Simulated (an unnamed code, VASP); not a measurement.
## HC8: VASP beside the unnamed code

```
C H
1.0
     4.93130    0.00000    0.00000
    -2.46565    4.27064    0.00000
     0.00000    0.00000   17.00003
C H
8 1
Direct
  0.33333 0.16667 0.23530
  0.33333 0.66667 0.23530
  0.83333 0.16667 0.23530
  0.83333 0.66667 0.23530
  0.16667 0.33333 0.23529
  0.16667 0.83333 0.23529
  0.66667 0.33333 0.23529
  0.66667 0.83333 0.23529
  0.41667 0.16667 0.36059
```

Alike in both runs: task single point; functional PBE; dispersion D3(BJ); k mesh 6 × 6 × 1; occupations gaussian, width 0.1 eV; collinear spin.

|  | VASP | unnamed code |
| --- | --- | --- |
| version | VASP 6.6.1 | unnamed code |
| potentials or method | VASP PAW PBE potentials, release 64 (C, H) | scalar-relativistic, plane waves, PAW |
| plane-wave cutoff (eV) | 520 | 420 |
| valence electrons in the cell | 33 | 33 |

```tsv
	VASP	unnamed code	unnamed code less VASP
gap on the k mesh at the Fermi level (eV)	0.11	0.11	-0.004
least direct gap on the mesh (eV)	0.11	0.11	-0.004
rms of the force components (eV/Å)	0.103	0.103	-0.0001
net moment per atom (μB)	0.11	0.11	0.000
size of the moment on the site where the two differ most (μB)	0.36	0.66	+0.302
```

Site moments also hang on the region over which each program counts them. Atom by atom the forces differ by 0.000 eV/Å (rms over components). The unnamed code's warnings: stability check not made.

Time and hardware:

- unnamed code: 20 s of wall time on 1 thread of an AMD EPYC 9R45 (Zen 5), started by `dft run input.yaml --threads 1 --pin off --max-ram 3072MiB --backend cpu --events-out ev --progress --plain --runs-dir out`.

Each run was timed once on a shared host, so it is rough. A time includes anything else that the run computed. The unnamed code was a development build. These times show the scale of the cost.
